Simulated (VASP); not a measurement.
# Gd (P6_3/mmc) in VASP: single point with PBE

Aim: the single point of Gd with PBE.

Program: VASP 6.6.1. These are calculated values, not measurements. Logs are shortened: lines on timing, memory, paths and dates and some standing lists are left out, and cuts for length are marked.

**1. The cell of the first run**

It takes space group P6_3/mmc (No. 194, hexagonal). Conventional cell: a = 2.774 Å, b = 2.774 Å, c = 9.060 Å, α = 90.00°, β = 90.00°, γ = 120.00°. Gd (site symmetry -3m) has 12 Gd at 2.77 Å within 3.7 Å. Within 3.7 Å of Gd (site symmetry -6m2) lie 12 Gd at 2.77 Å.

**2. Single point, PBE, collinear spin, ferromagnetic start (15.10 Å³/atom)**

Contents of POSCAR:

```
Gd
1.0
    2.7741692537      0.0000000000      0.0000000000
   -1.3870846269      2.4025010481      0.0000000000
    0.0000000000      0.0000000000      9.0604638190
Gd
4
Direct
    0.0000000000      0.0000000000      0.0000000000
    0.0000000000      0.0000000000      0.5000000000
    0.3333333333      0.6666666667      0.2500000000
    0.6666666667      0.3333333333      0.7500000000
```

Contents of INCAR.step1:

```
SYSTEM = Gd
PREC     = Accurate       ! precision mode
ENCUT    = 450            ! plane-wave cutoff, eV
EDIFF    = 1E-6           ! SCF threshold, eV
ISMEAR   = -1             ! smearing method
SIGMA    = 0.1            ! smearing width, eV
LREAL    = .FALSE.        ! projectors in reciprocal space
LASPH    = .TRUE.         ! aspherical terms in the spheres
NELM     = 300            ! most SCF steps
ALGO     = Normal         ! electronic algorithm
ISIF     = 2              ! what is computed and relaxed
LWAVE    = .FALSE.        ! write WAVECAR
LCHARG   = .TRUE.         ! write CHGCAR
ISPIN    = 2              ! spin polarisation
MAGMOM   = 7 7 7 7        ! initial moments
LMAXMIX  = 6              ! l up to which the mixer works
GGA      = PE             ! functional
NBANDS   = 48             ! bands
GGA_COMPAT= .FALSE.      
NEDOS    = 2001           ! points of the DOS
LORBIT   = 11             ! projections on sites
AMIX     = 0.1          
BMIX     = 1E-4         
AMIX_MAG = 0.4          
BMIX_MAG = 1E-4         
KPAR     = 4
```

Contents of KPOINTS.step1:

```
Automatic mesh
0
G
  10 10 3
  0 0 0
```

Contents of INCAR.step2:

```
SYSTEM = Gd
PREC     = Accurate       ! precision mode
ENCUT    = 450            ! plane-wave cutoff, eV
EDIFF    = 1E-6           ! SCF threshold, eV
ISMEAR   = -5             ! smearing method
SIGMA    = 0.1            ! smearing width, eV
LREAL    = .FALSE.        ! projectors in reciprocal space
LASPH    = .TRUE.         ! aspherical terms in the spheres
NELM     = 200            ! most SCF steps
ALGO     = Normal         ! electronic algorithm
ISIF     = 2              ! what is computed and relaxed
LWAVE    = .FALSE.        ! write WAVECAR
LCHARG   = .FALSE.        ! write CHGCAR
ISPIN    = 2              ! spin polarisation
MAGMOM   = 7 7 7 7        ! initial moments
LORBIT   = 11             ! projections on sites
LMAXMIX  = 6              ! l up to which the mixer works
GGA      = PE             ! functional
NEDOS    = 1001           ! points of the DOS
ICHARG   = 11             ! starting density
GGA_COMPAT= .FALSE.      
KPAR     = 4
```

Contents of KPOINTS.step2:

```
Automatic mesh
0
G
  15 15 5
  0 0 0
```

Potentials or basis: VASP PAW PBE potentials, release 64 (Gd).

On the command line:

```sh
$ cat potpaw_PBE.64/Gd/POTCAR > POTCAR
$ cp INCAR.step1 INCAR
$ cp KPOINTS.step1 KPOINTS
$ mpirun -np 4 vasp_std > vasp.out
$ cp INCAR.step2 INCAR
$ cp KPOINTS.step2 KPOINTS
$ mpirun -np 4 vasp_std > vasp.out
```

OUTCAR:

```text
SYSTEM = Gd
   PREC = Accurate
   ENCUT = 450
   EDIFF = 1E-6
   ISMEAR = -5
   LREAL = .FALSE.
   LASPH = .TRUE.
   NELM = 200
   ISIF = 2
   ISPIN = 2
   LORBIT = 11
   GGA = PE
   ICHARG = 11

 ion  position               nearest neighbor table
   1  0.000  0.000  0.000-   3 2.77   4 2.77   4 2.77   3 2.77   4 2.77   3 2.77
   2  0.000  0.000  0.500-   3 2.77   4 2.77   4 2.77   3 2.77   4 2.77   3 2.77
   3  0.333  0.667  0.250-   1 2.77   2 2.77   1 2.77   2 2.77   1 2.77   2 2.77
   4  0.667  0.333  0.750-   1 2.77   2 2.77   1 2.77   2 2.77   1 2.77   2 2.77

  LATTYP: Found a hexagonal cell.
 ALAT       =     2.7741692537
 C/A-ratio  =     3.2660097458

  Lattice vectors:

 A1 = (   2.7741692537,   0.0000000000,   0.0000000000)
 A2 = (  -1.3870846269,   2.4025010481,   0.0000000000)
 A3 = (   0.0000000000,   0.0000000000,   9.0604638190)

Analysis of symmetry for initial positions (statically):
=====================================================================
 Subroutine PRICEL returns:
 Original cell was already a primitive cell.

 Routine SETGRP: Setting up the symmetry group for a
 hexagonal supercell.

 Subroutine GETGRP returns: Found 24 space group operations
 (whereof 12 operations were pure point group operations)
 out of a pool of 24 trial point group operations.

The static configuration has the point symmetry D_3d.
 The point group associated with its full space group is D_6h.

Analysis of symmetry for dynamics (positions and initial velocities):
=====================================================================
 Subroutine PRICEL returns:
 Original cell was already a primitive cell.

 Routine SETGRP: Setting up the symmetry group for a
 hexagonal supercell.

 Subroutine GETGRP returns: Found 24 space group operations
 (whereof 12 operations were pure point group operations)
 out of a pool of 24 trial point group operations.

The dynamic configuration has the point symmetry D_3d.
 The point group associated with its full space group is D_6h.

Analysis of structural, dynamic, and magnetic symmetry:
=====================================================================
 Subroutine PRICEL returns:
 Original cell was already a primitive cell.

 Routine SETGRP: Setting up the symmetry group for a
 hexagonal supercell.

 Subroutine GETGRP returns: Found 24 space group operations
 (whereof 12 operations were pure point group operations)
 out of a pool of 24 trial point group operations.

The overall configuration has the point symmetry D_3d.
 The point group associated with its full space group is D_6h.

 Subroutine INISYM returns: Found 24 space group operations
 (whereof 12 operations are pure point group operations),
 and found     1 'primitive' translations

----------------------------------------------------------------------------------------

                                     Primitive cell

  volume of cell :      60.3875

  direct lattice vectors                    reciprocal lattice vectors
     2.774169254  0.000000000  0.000000000     0.360468273  0.208116454  0.000000000
    -1.387084627  2.402501048  0.000000000     0.000000000  0.416232909  0.000000000
     0.000000000  0.000000000  9.060463819     0.000000000  0.000000000  0.110369626

  length of vectors
     2.774169254  2.774169254  9.060463819     0.416232909  0.416232909  0.110369626

  position of ions in fractional coordinates (direct lattice)
     0.000000000  0.000000000  0.000000000
     0.000000000  0.000000000  0.500000000
     0.333333333  0.666666667  0.250000000
     0.666666667  0.333333333  0.750000000

  ion indices of the primitive-cell ions
   primitive index   ion index
                 1           1
[... 20 lines left out ...]
     0.027748861  0.027748861  0.022073925

  Shift w.r.t. Gamma in fractional coordinates (k-lattice)
     0.000000000  0.000000000  0.000000000

 TETIRR: Found   1034 inequivalent tetrahedra from     6750

 Subroutine IBZKPT returns following result:
 ===========================================

 Found     81 irreducible k-points:

 Following reciprocal coordinates:
            Coordinates               Weight
  0.000000  0.000000  0.000000      1.000000
  0.066667  0.000000  0.000000      6.000000
  0.133333  0.000000  0.000000      6.000000
  0.200000  0.000000  0.000000      6.000000
  0.266667  0.000000  0.000000      6.000000
  0.333333  0.000000  0.000000      6.000000
[... 16 lines left out ...]
  0.333333  0.200000  0.000000     12.000000
  0.400000  0.200000  0.000000      6.000000
 [... further k-points ...]
   k-points           NKPTS =     81   k-points in BZ     NKDIM =     81   number of bands    NBANDS=     57
   number of dos      NEDOS =   1001   number of ions     NIONS =      4
   total plane-waves  NPLWV =  25600
   dimension x,y,z NGX =    20 NGY =   20 NGZ =   64
   dimension x,y,z NGXF=    40 NGYF=   40 NGZF=  128
   ions per type =               4
   NGX,Y,Z   is equivalent  to a cutoff of  11.99, 11.99, 11.74 a.u.
   NGXF,Y,Z  is equivalent  to a cutoff of  23.97, 23.97, 23.49 a.u.
 SYSTEM =  Gd
   PREC   = accura    normal or accurate (medium, high low for compatibility)
   ISTART =      0    job   : 0-new  1-cont  2-samecut
   ICHARG =     11    charge: 1-file 2-atom 10-const
   ISPIN  =      2    spin polarized calculation?
   LNONCOLLINEAR =      F non collinear calculations
   LSORBIT =      F    spin-orbit coupling
   LASPH  =      T    aspherical Exc in radial PAW
   ENCUT  =  450.0 eV  33.07 Ry    5.75 a.u.   4.80  4.80 15.67*2*pi/ulx,y,z
   NELM   =    200;   NELMIN=  2; NELMDL=  0     # of ELM steps
   EDIFF  = 0.1E-05   stopping-criterion for ELM
   LREAL  =      F    real-space projection
   EDIFFG = 0.1E-04   stopping-criterion for IOM
   NSW    =      0    number of steps for IOM
   IBRION =     -1    ionic relax: 0-MD 1-quasi-New 2-CG
   NFREE  =      0    steps in history (QN), initial steepest desc. (CG)
   ISIF   =      2    stress and relaxation
   ISYM   =      2    0-nonsym 1-usesym 2-fastsym
   POTIM  = 0.5000    time-step for ionic-motion
   TEBEG  =    0.0;   TEEND  =   0.0 temperature during run
   PSTRESS=    0.0 pullay stress
   NELECT =      72.0000    total number of electrons
   NUPDOWN=      -1.0000    fix difference up-down
   EMIN   =  10.00;   EMAX   =-10.00  energy-range for DOS
   EFERMI =   0.00;   METHOD = LEGACY
   ISMEAR =    -5;   SIGMA  =   0.10  broadening in eV -4-tet -1-fermi 0-gaus
   EFERMI_NEDOS =   21; number of points for ismear=-14 and -15
   IALGO  =     38    algorithm
   IMIX   =      4    mixing-type and parameters
     AMIX     =   0.40;   BMIX     =  1.00
     AMIX_MAG =   1.60;   BMIX_MAG =  1.00
  volume/ion in A,a.u.               =      15.10       101.88
  Fermi-wavevector in a.u.,A,eV,Ry     =   1.735948  3.280466 41.001360  3.013515
  Thomas-Fermi vector in A             =   2.809456
   LORBIT       =     11    0 simple, 1 ext, 2 COOP (PROOUT), +10 PAW based schemes
   GGA     = PE    functional components
   LHFCALC =     F    Hartree Fock is set to
   AEXX    =    0.0000 exact exchange contribution
   IVDW    =     0    specifies the selected vdW correction
   LEPSILON=     F    determine dielectric tensor
   LRPA    =     F    only Hartree local field effects (RPA)
 spin polarized calculation
 Fermi weights with tetrahedron method with Bloechl corrections
  energy-cutoff  :      450.00
  volume of cell :       60.39
 maximum number of plane-waves:      1321
 NGX is ok and might be reduce to    20

 number of electron      71.9999990 magnetization      23.9983948

 Free energy of the ion-electron system (eV)
  ---------------------------------------------------
  ext. energy  EPLUGINS =         0.00000000
  ---------------------------------------------------
  free energy    TOTEN  =       -35.23916633 eV

  energy without entropy =      -35.23916633  energy(sigma->0) =      -35.23916633

 E-fermi :   7.9420     XC(G=0): -14.1639

 val. band max:        8.0524072994   @ k =   0.2000   0.2000   0.4000
 cond. band min:       7.8408811491   @ k =   0.1333   0.1333   0.4000
 fundamental gap:     -0.2115261503
 Fermi energy:         7.9420303496

 spin component 1

 k-point     1 :       0.0000    0.0000    0.0000
  band No.  band energies     occupation
      1     -37.2365      1.00000
      2     -36.6706      1.00000
      3     -36.6382      1.00000
      4     -35.9918      1.00000
      5     -17.1423      1.00000
      6     -14.5657      1.00000
[... 1213 lines left out ...]
     47       6.5188      1.00000
     48       6.8605      1.00000

 [... further k-points ...]

 spin component 2

 k-point     1 :       0.0000    0.0000    0.0000
  band No.  band energies     occupation
      1     -34.7630      1.00000
      2     -34.1032      1.00000
      3     -34.0717      1.00000
      4     -33.2971      1.00000
      5     -15.8305      1.00000
      6     -12.9568      1.00000
[... 1213 lines left out ...]
     47      10.0908      0.00000
     48      10.1299      0.00000

 [... further k-points ...]

 [bands above 48 left out]

------------------------ aborting loop because EDIFF is reached ----------------------------------------

  FORCE on cell =-STRESS in cart. coord.  units (eV):
  Direction    XX          YY          ZZ          XY          YZ          ZX
  --------------------------------------------------------------------------------------
  -------------------------------------------------------------------------------------
  Total       23.3087591     23.3087591     25.0518948     -0.0000000      0.0000000      0.0000000
  in kB      618.4189160    618.4189160    664.6671134     -0.0000000      0.0000000      0.0000000
  external PRESSURE =     633.8349818 kB  Pullay stress =       0.0000000 kB

 VOLUME and BASIS-vectors are now :
 -----------------------------------------------------------------------------
  energy-cutoff  :      450.00
  volume of cell :       60.39
      direct lattice vectors                 reciprocal lattice vectors
     2.774169254  0.000000000  0.000000000     0.360468273  0.208116454  0.000000000
    -1.387084627  2.402501048  0.000000000     0.000000000  0.416232909  0.000000000
     0.000000000  0.000000000  9.060463819     0.000000000  0.000000000  0.110369626

 POSITION                                       TOTAL-FORCE (eV/Angst)
 -----------------------------------------------------------------------------------
      0.00000      0.00000      0.00000        -0.000000      0.000000      0.000000
      0.00000      0.00000      4.53023        -0.000000      0.000000      0.000000
     -0.00000      1.60167      2.26512         0.000000      0.000000     -0.000000
      1.38708      0.80083      6.79535        -0.000000     -0.000000      0.000000
 -----------------------------------------------------------------------------------
    total drift:                                0.000000     -0.000000     -0.000000

  FREE ENERGIE OF THE ION-ELECTRON SYSTEM (eV)
  ---------------------------------------------------
  free  energy   TOTEN  =       -35.2391663268 eV

  energy  without entropy=      -35.2391663268  energy(sigma->0) =      -35.23916633

 total charge

# of ion       s       p       d       f       tot
--------------------------------------------------
    1        2.100   5.503   1.282   7.150  16.034
    2        2.100   5.503   1.282   7.150  16.034
    3        2.107   5.515   1.252   7.141  16.016
    4        2.107   5.515   1.252   7.141  16.016
--------------------------------------------------
tot          8.414  22.036   5.069  28.581  64.100

 magnetization (x)

# of ion       s       p       d       f       tot
--------------------------------------------------
    1        0.017  -0.046  -0.005   6.475   6.441
    2        0.017  -0.046  -0.005   6.475   6.441
    3        0.020  -0.052   0.021   6.464   6.453
    4        0.020  -0.052   0.021   6.464   6.453
--------------------------------------------------
tot          0.074  -0.196   0.033  25.878  25.788
```

Wall time 5.4 min (4 MPI ranks of AMD EPYC 9R45 (Zen 5), shared host); peak memory 0.39 GiB.

What came out:

| Item | Value |
| --- | --- |
| Net moment | 24.00 μB per cell |
| Site moments | Gd +6.44, +6.45 (each value once) μB |
| Valence electrons inside the program's atomic spheres | Gd 16.03, 16.02 (each value once) |

Levels at points of the mesh, in eV from the Fermi level:
Spin up:
| k point | band 46 | band 47 | band 48 | band 49 | band 50 | band 51 | band 52 |
| --- | --- | --- | --- | --- | --- | --- | --- |
| (0.00, 0.00, 0.00) | -2.57 | -1.80 | -1.74 | 1.44 | 1.44 | 1.68 | 1.68 |
Spin down:
```csv
k point,band 20,band 21,band 22,band 23,band 24,band 25,band 26,band 27
"(0.00, 0.00, 0.00)",-1.96,-0.01,0.02,0.42,0.67,0.80,1.05,1.17
```

Caveat: spin-orbit coupling is left out, which moves the levels of the heavy elements; semilocal functionals describe open f shells poorly, which spoils levels, moments and volumes. The state reached can hang on the start; a lower one may exist.
